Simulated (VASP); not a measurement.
# GaP (Imm2) in VASP: G0W0 quasiparticle levels with PBEsol

Aim: the G0W0 quasiparticle levels of GaP with PBEsol.

Program: VASP 6.6.1. These are calculated values, not measurements. Logs are shortened: lines on timing, memory, paths and dates and some standing lists are left out, and cuts for length are marked.

### Step 1. The cell of the first run

The structure is orthorhombic, space group Imm2 (No. 44). The conventional cell has a = 3.845 Å, b = 3.884 Å, c = 5.414 Å, α = 90.00°, β = 90.00°, γ = 90.00°. Within 3.1 Å of Ga (site symmetry mm2) lie 4 P at 2.36 Å. Within 3.1 Å of P (site symmetry mm2) lie 4 Ga at 2.36 Å.

### Step 2. G0W0 quasiparticle levels, PBEsol

The input, POSCAR:

```
GaP
1.0
    0.0138030048      2.7326140998      2.7072444347
    2.7326140998      0.0138030048      2.7072444347
    2.7464171046      2.7464171046      0.0000000000
Ga P
1 1
Direct
    0.0007248571      0.0007248571     -0.0007248571
    0.2492751429      0.2492751429      0.2507248571
```

The input, INCAR.step1:

```
SYSTEM = GaP
PREC = Accurate
ENCUT = 500
EDIFF = 1E-8
ISMEAR = 0
SIGMA = 0.01
LREAL = .False.
LASPH = .True.
NELM = 80
ALGO = Normal
LWAVE = .True.
LCHARG = .False.
GGA = PS
```

The input, INCAR.step2:

```
SYSTEM = GaP
PREC = Accurate
ENCUT = 500
EDIFF = 1E-8
ISMEAR = 0
SIGMA = 0.01
LREAL = .False.
LASPH = .True.
NELM = 1
ALGO = Exact
LWAVE = .True.
LCHARG = .False.
GGA = PS
NBANDS = 230
LOPTICS = .True.
ISTART = 1
```

The input, INCAR.step3:

```
SYSTEM = GaP
PREC = Accurate
ENCUT = 500
EDIFF = 1E-8
ISMEAR = 0
SIGMA = 0.01
LREAL = .False.
LASPH = .True.
ALGO = EVGW0
LWAVE = .False.
LCHARG = .False.
GGA = PS
NELMGW = 1
NBANDS = 230
ENCUTGW = 180.0
NOMEGA = 96
PRECFOCK = Fast
ISTART = 1
NBANDSGW = 17
OMEGAMAX = 30
```

The input, KPOINTS:

```
Automatic mesh
0
Gamma
  4 4 4
  0 0 0
```

Potentials or basis: VASP PAW PBE potentials, release 64 (Ga_d_GW, P_GW).

Command:

```
$ cat potpaw_PBE.64/Ga_d_GW/POTCAR potpaw_PBE.64/P_GW/POTCAR > POTCAR
$ cp INCAR.step1 INCAR
$ mpirun -np 1 vasp_std > vasp.out
$ cp INCAR.step2 INCAR
$ mpirun -np 1 vasp_std > vasp.out
$ cp INCAR.step3 INCAR
$ mpirun -np 1 vasp_std > vasp.out
```

OUTCAR:

```text
SYSTEM = GaP
   PREC = Accurate
   ENCUT = 500
   EDIFF = 1E-8
   ISMEAR = 0
   LREAL = .False.
   LASPH = .True.
   GGA = PS
   NELMGW = 1
   ENCUTGW = 180.0
   PRECFOCK = Fast
   ISTART = 1

 ion  position               nearest neighbor table
   1  0.001  0.001  0.999-   2 2.36   2 2.36   2 2.36   2 2.36
   2  0.249  0.249  0.251-   1 2.36   1 2.36   1 2.36   1 2.36

  LATTYP: Found a body centered orthorhombic cell.
 ALAT       =     3.8449795241
 B/A-ratio  =     1.0101537064
 C/A-ratio  =     1.4081970620

  Lattice vectors:

 A1 = (   2.7326140998,   0.0138030048,  -2.7072444347)
 A2 = (  -2.7326140998,  -0.0138030048,  -2.7072444347)
 A3 = (   0.0138030048,   2.7326140998,   2.7072444347)

Analysis of symmetry for initial positions (statically):
=====================================================================
 Subroutine PRICEL returns:
 Original cell was already a primitive cell.

 Routine SETGRP: Setting up the symmetry group for a
 body centered orthorhombic supercell.

 Subroutine GETGRP returns: Found  4 space group operations
 (whereof  4 operations were pure point group operations)
 out of a pool of  8 trial point group operations.

The static configuration has the point symmetry C_2v.

Analysis of symmetry for dynamics (positions and initial velocities):
=====================================================================
 Subroutine PRICEL returns:
 Original cell was already a primitive cell.

 Routine SETGRP: Setting up the symmetry group for a
 body centered orthorhombic supercell.

 Subroutine GETGRP returns: Found  4 space group operations
 (whereof  4 operations were pure point group operations)
 out of a pool of  8 trial point group operations.

The dynamic configuration has the point symmetry C_2v.

 Subroutine INISYM returns: Found  4 space group operations
 (whereof  4 operations are pure point group operations),
 and found     1 'primitive' translations

----------------------------------------------------------------------------------------

                                     Primitive cell

  volume of cell :      40.4299

  direct lattice vectors                    reciprocal lattice vectors
     0.013803005  2.732614100  2.707244435    -0.183903913  0.183903913  0.184689640
     2.732614100  0.013803005  2.707244435     0.183903913 -0.183903913  0.184689640
     2.746417105  2.746417105  0.000000000     0.182055376  0.182055376 -0.184689640

  length of vectors
     3.846627454  3.846627454  3.884020317     0.318985206  0.318985206  0.316857355

  position of ions in fractional coordinates (direct lattice)
     0.000724857  0.000724857  0.999275143
     0.249275143  0.249275143  0.250724857

  ion indices of the primitive-cell ions
   primitive index   ion index
                 1           1
                 2           2

----------------------------------------------------------------------------------------

 KPOINTS: Automatic mesh

Automatic generation of k-mesh.
 Grid dimensions read from file:
 generate k-points for:    4    4    4

 Generating k-lattice:

  Cartesian coordinates                     Fractional coordinates (reciprocal lattice)
    -0.045975978  0.045975978  0.046172410     0.250000000  0.000000000  0.000000000
     0.045975978 -0.045975978  0.046172410     0.000000000  0.250000000  0.000000000
     0.045513844  0.045513844 -0.046172410     0.000000000  0.000000000  0.250000000

  Length of vectors
     0.079746302  0.079746302  0.079214339

  Shift w.r.t. Gamma in fractional coordinates (k-lattice)
     0.000000000  0.000000000  0.000000000

 Subroutine IBZKPT returns following result:
 ===========================================

 Found     18 irreducible k-points:

 Following reciprocal coordinates:
            Coordinates               Weight
  0.000000  0.000000  0.000000      1.000000
  0.250000  0.000000  0.000000      4.000000
  0.500000  0.000000  0.000000      2.000000
  0.250000  0.250000  0.000000      2.000000
  0.500000  0.250000  0.000000      4.000000
 -0.250000  0.250000  0.000000      2.000000
[... 10 lines left out ...]
  0.250000  0.250000  0.500000      2.000000
 -0.250000  0.250000  0.500000      2.000000
   k-points           NKPTS =     18   k-points in BZ     NKDIM =     64   number of bands    NBANDS=    230
   number of dos      NEDOS =    301   number of ions     NIONS =      2
   total plane-waves  NPLWV =  21952
   dimension x,y,z NGX =    28 NGY =   28 NGZ =   28
   dimension x,y,z NGXF=    56 NGYF=   56 NGZF=   56
   ions per type =               1   1
   NGX,Y,Z   is equivalent  to a cutoff of  12.10, 12.10, 11.98 a.u.
   NGXF,Y,Z  is equivalent  to a cutoff of  24.20, 24.20, 23.97 a.u.
 SYSTEM =  GaP
   PREC   = accura    normal or accurate (medium, high low for compatibility)
   ISTART =      1    job   : 0-new  1-cont  2-samecut
   ICHARG =      0    charge: 1-file 2-atom 10-const
   ISPIN  =      1    spin polarized calculation?
   LNONCOLLINEAR =      F non collinear calculations
   LSORBIT =      F    spin-orbit coupling
   LASPH  =      T    aspherical Exc in radial PAW
   ENCUT  =  500.0 eV  36.75 Ry    6.06 a.u.   7.01  7.01  7.08*2*pi/ulx,y,z
   NELM   =     60;   NELMIN=  2; NELMDL=  0     # of ELM steps
   EDIFF  = 0.1E-07   stopping-criterion for ELM
   LREAL  =      F    real-space projection
   EDIFFG = 0.1E-06   stopping-criterion for IOM
   NSW    =      0    number of steps for IOM
   IBRION =     -1    ionic relax: 0-MD 1-quasi-New 2-CG
   NFREE  =      0    steps in history (QN), initial steepest desc. (CG)
   ISIF   =      0    stress and relaxation
   ISYM   =      3    0-nonsym 1-usesym 2-fastsym
   POTIM  = 0.5000    time-step for ionic-motion
   TEBEG  =    0.0;   TEEND  =   0.0 temperature during run
   PSTRESS=    0.0 pullay stress
   NELECT =      18.0000    total number of electrons
   NUPDOWN=      -1.0000    fix difference up-down
   EMIN   =  10.00;   EMAX   =-10.00  energy-range for DOS
   EFERMI =   0.00;   METHOD = LEGACY
   ISMEAR =     0;   SIGMA  =   0.01  broadening in eV -4-tet -1-fermi 0-gaus
   EFERMI_NEDOS =   21; number of points for ismear=-14 and -15
   IALGO  =     38    algorithm
   IMIX   =      4    mixing-type and parameters
     AMIX     =   0.40;   BMIX     =  1.00
     AMIX_MAG =   1.60;   BMIX_MAG =  1.00
  volume/ion in A,a.u.               =      20.21       136.42
  Fermi-wavevector in a.u.,A,eV,Ry     =   1.250061  2.362273 21.261191  1.562653
  Thomas-Fermi vector in A             =   2.384073
   LORBIT       =      0    0 simple, 1 ext, 2 COOP (PROOUT), +10 PAW based schemes
   GGA     = PS    functional components
   LHFCALC =     T    Hartree Fock is set to
   PRECFOCK=fast      Normal, Fast or Accurate (Low or Medium for compatibility)
   ENCUT4O =  -1.0   cutoff for four orbital integrals eV
   NKREDX  =     1    reduce k-point grid by
   NKREDY  =     1    reduce k-point grid by
   NKREDZ  =     1    reduce k-point grid by
   AEXX    =    1.0000 exact exchange contribution
   HFSCREEN=    0.0000 screening length (either q_TF or 0.3 A-1)
   HFSCREENC=   0.0000 screening length for correlation (either q_TF or 0.3 A-1)
   ENCUTFOCK=  -1.0 apply spherical cutoff to Coloumb kernel
   IVDW    =     0    specifies the selected vdW correction
   LEPSILON=     F    determine dielectric tensor
   LRPA    =     F    only Hartree local field effects (RPA)
   LRPAFORCE           =     F    calculate RPA forces
   ENCUTGW             = 180.0    cutoff for response function in eV
   ENCUTGWSOFT         = 144.0    soft cutoff for Coulomb kernel in GW response function in eV
   ENCUTLF             =  -1.0    cutoff for local field effects
   NELMGW              =     1    number of iterations in solving QP/BSE equation
   NELMHF              =     1    number of iterations in the inner HF iteration
   NKREDLFX            =     1    NKREDLFY  =   1   NKREDLFZ  =   1
 non-spin polarized calculation
 Gauss-broadening in eV      SIGMA  =   0.01
  energy-cutoff  :      500.00
  volume of cell :       40.43
 maximum number of plane-waves:      1040
  NGX = 16; NGY = 16; NGZ = 16
   NGX = 13   NGY = 13   NGZ = 15
 maximum number of plane-waves:       229

 QP shifts <psi_nk| G(iteration)W_0 |psi_nk>: iteration 1
 for sc-GW calculations column KS-energies equals QP-energies in previous step
 and V_xc(KS)=  KS-energies - (<T + V_ion + V_H > + <T+V_H+V_ion>^1  + <V_x>^1)

 k-point   1 :       0.0000    0.0000    0.0000
  band No.  KS-energies  QP-energies   sigma(KS)   V_xc(KS)     V^pw_x(r,r')   Z            occupation Imag(sigma)

      1     -10.2618     -12.4912     -24.9116     -21.6460     -34.9702       0.6827       2.0000       0.2349
      2     -10.2618     -12.4912     -24.9116     -21.6460     -34.9702       0.6827       2.0000       0.2349
      3     -10.2593     -12.4888     -24.9133     -21.6484     -34.9747       0.6829       2.0000       0.2354
      4     -10.1616     -12.4253     -25.0723     -21.7699     -35.1088       0.6855       2.0000       0.2021
      5     -10.1616     -12.4253     -25.0723     -21.7699     -35.1088       0.6855       2.0000       0.2021
      6      -8.2095      -8.7370     -12.2134     -11.4029     -18.6351       0.6507       2.0000       1.0664
[... 9 lines left out ...]
     16      14.0836      14.3307     -10.5908     -10.9216      -4.9899       0.7471       0.0000      -0.3047
     17      16.4896      16.4643      -8.4911      -8.4577      -2.4474       0.7573       0.0000      -0.5604

 k-point   2 :       0.2500    0.0000    0.0000
  band No.  KS-energies  QP-energies   sigma(KS)   V_xc(KS)     V^pw_x(r,r')   Z            occupation Imag(sigma)

      1     -10.3054     -12.4872     -24.6269     -21.4213     -34.6365       0.6806       2.0000       0.2572
      2     -10.2460     -12.4797     -24.9426     -21.6740     -35.0055       0.6834       2.0000       0.2333
      3     -10.2460     -12.4797     -24.9426     -21.6740     -35.0055       0.6834       2.0000       0.2333
      4     -10.1606     -12.4262     -25.0728     -21.7719     -35.1132       0.6864       2.0000       0.2022
      5     -10.1606     -12.4262     -25.0728     -21.7719     -35.1132       0.6864       2.0000       0.2022
      6      -7.4198      -7.9953     -12.6200     -11.7673     -18.8294       0.6749       2.0000       0.9908
[... 9 lines left out ...]
     16      14.0062      14.0383      -8.1767      -8.2189      -2.4977       0.7603       0.0000      -0.3669
     17      17.2953      17.4242      -9.2655      -9.4377      -2.9961       0.7487       0.0000      -0.5972

 k-point   3 :       0.5000    0.0000    0.0000
  band No.  KS-energies  QP-energies   sigma(KS)   V_xc(KS)     V^pw_x(r,r')   Z            occupation Imag(sigma)
[... 295 lines left out ...]
      1     -10.3349     -12.4890     -24.4927     -21.3246     -34.4878       0.6800       2.0000       0.2696
      2     -10.2314     -12.4724     -24.9682     -21.6933     -35.0293       0.6843       2.0000       0.2290
      3     -10.2287     -12.4747     -24.9889     -21.7137     -35.0608       0.6857       2.0000       0.2332
      4     -10.1619     -12.4206     -25.0608     -21.7653     -35.1023       0.6854       2.0000       0.2027
      5     -10.1619     -12.4206     -25.0608     -21.7653     -35.1023       0.6854       2.0000       0.2027
      6      -6.3353      -6.9289     -13.0582     -12.1899     -18.9342       0.6836       2.0000       0.8547
[... 9 lines left out ...]
     16      17.3332      17.5419     -10.8528     -11.1331      -4.1372       0.7445       0.0000      -0.6880
     17      17.8786      18.0057      -9.1186      -9.2875      -2.8252       0.7525       0.0000      -0.6022

 k-point  18 :      -0.2500    0.2500    0.5000
  band No.  KS-energies  QP-energies   sigma(KS)   V_xc(KS)     V^pw_x(r,r')   Z            occupation Imag(sigma)

      1     -10.3583     -12.4918     -24.4436     -21.2879     -34.4372       0.6761       2.0000       0.2742
      2     -10.2228     -12.4731     -25.0026     -21.7234     -35.0710       0.6862       2.0000       0.2275
      3     -10.2014     -12.4523     -25.0165     -21.7403     -35.0889       0.6870       2.0000       0.2275
      4     -10.1760     -12.4331     -25.0339     -21.7414     -35.0736       0.6856       2.0000       0.2059
      5     -10.1545     -12.4190     -25.0781     -21.7806     -35.1244       0.6867       2.0000       0.2012
      6      -5.1058      -5.7157     -13.7083     -12.8291     -19.2791       0.6937       2.0000       0.7072
[... 9 lines left out ...]
     16      17.8455      18.1169     -10.9006     -11.2683      -4.0490       0.7381       0.0000      -0.6971
     17      17.9901      18.1062     -10.2115     -10.3661      -3.7173       0.7508       0.0000      -0.6885
```

Wall time 8.9 min (1 thread of AMD EPYC 9R45 (Zen 5), shared host); peak memory 0.59 GiB.

What came out:

| Quantity | Value |
| --- | --- |
| Quasiparticle gap | 2.04 eV |
| Least direct quasiparticle gap | 2.63 eV |
| Band gap of the starting levels on the mesh | 1.37 eV |
| Least direct gap of the starting levels on the mesh | 1.71 eV |

Caveat: the k points lie up to 0.50 Å⁻¹ apart; bands, screening cutoff and mesh are small and nothing is extrapolated, so the quasiparticle values aren't converged.
